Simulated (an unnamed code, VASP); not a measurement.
Al2Ru in VASP and in the unnamed code

```
Al Ru
1.0
    -1.56239    1.56239    4.20627
     1.56239   -1.56239    4.20627
     1.56239    1.56239   -4.20627
Al Ru
2 1
Direct
  0.65893 0.65893 0.00000
  0.34107 0.34107 0.00000
  0.00000 0.00000 0.00000
```

Alike in both runs: functional PBEsol; k mesh 18 × 18 × 18; occupations fermi-dirac, width 0.15 eV; no spin polarisation.

The unnamed code relaxed the structure, and its values are those at the end. VASP's run is a single point on that final structure, the one shown.

|  | VASP | unnamed code |
| --- | --- | --- |
| version | VASP 6.6.1 | unnamed code |
| potentials or method | VASP PAW PBE potentials, release 64 (Al, Ru_pv) | scalar-relativistic, plane waves, PAW |
| plane-wave cutoff (eV) | 520 | 420 |
| valence electrons in the cell | 20 | 22 |

|  | VASP | unnamed code | unnamed code less VASP |
| --- | --- | --- | --- |
| gap on the k mesh at the Fermi level (eV) | none | none | - |
| pressure (GPa) | 0.1 | 0.0 | -0.08 |

VASP's potentials were made for PBE, not for PBEsol. A gap of «none» marks a metal or a gap that the smearing closes. The functional is the same, so the differences come from potentials, cutoffs and numerics. VASP's potentials hold 20 valence electrons a cell and the unnamed code's 22, so a difference there can come from the potentials and not from the codes.

Run times:

|  | VASP | unnamed code |
| --- | --- | --- |
| wall time | not given | 105 s |
| run on | 1 core | 1 thread |
| processor | virtual AMD Turin | Intel Xeon Platinum 8259CL (Skylake/Cascade Lake) |
| launch command | `mpirun -np 1 vasp_std > vasp.out` | `dft run input.yaml --threads 1 --pin off --max-ram 3072MiB --backend cpu --events-out ev --progress --plain --runs-dir out` |

Each run was timed once on a shared host, so it is rough. The unnamed code's time covers its whole relaxation, of 5 steps. The unnamed code was a development build.
